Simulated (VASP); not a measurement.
A run of VASP 6.6.1 is set up as follows.

INCAR

```
SYSTEM = SnO2
PREC = Accurate
ENCUT = 520
EDIFF = 1E-7
ISMEAR = 0
SIGMA = 0.05
LREAL = .False.
LASPH = .True.
NELM = 80
ALGO = Normal
ISIF = 2
LWAVE = .False.
LCHARG = .False.
GGA = CA
NBANDS = 64
```

File KPOINTS:

```
Automatic mesh
0
Gamma
  6 6 6
  0 0 0
```

The input POSCAR:

```
SnO2
1.0
    3.3362814726      1.9262030063      3.5460223678
   -3.3362814726      1.9262030063      3.5460223678
    0.0000000000     -3.8524060126      3.5460223678
Sn O
4 8
Direct
    0.8645353782      0.8645353782      0.8645353782
    0.3648691645      0.3648691645      0.8648751974
    0.3648691645      0.8648751974      0.3648691645
    0.8648751974      0.3648691645      0.3648691645
    0.1199116729      0.6196051221      0.6196051221
    0.6196051221      0.1199116729      0.6196051221
    0.6196051221      0.6196051221      0.1199116729
    0.6099370359      0.6099370359      0.6099370359
    0.1198492242      0.1198492242      0.1198492242
    0.1096932183      0.1096932183      0.6100024814
    0.1096932183      0.6100024814      0.1096932183
    0.6100024814      0.1096932183      0.1096932183
```

Potentials or basis: VASP PAW LDA potentials, release 64 (Sn_d, O).

Command:

```sh
$ cat potpaw_LDA.64/Sn_d/POTCAR potpaw_LDA.64/O/POTCAR > POTCAR
$ mpirun -np 1 vasp_std > vasp.out
```

(1) What does it give for the pressure?

(2) What does it give for the largest force?

(3) What does it give for the band gap on the k mesh?

## Answers

(1) 0.9 GPa.

(2) 0.699 eV/Å.

(3) 0.95 eV.

Caveat: spin-orbit coupling is left out, which moves the levels of the heavy elements.

Run time: the LDA single point behind this (12 atoms in its input) needed 3.6 min of wall time on one MPI rank of AMD EPYC 9R45 (Zen 5). The host was shared with other jobs, which can slow a run.
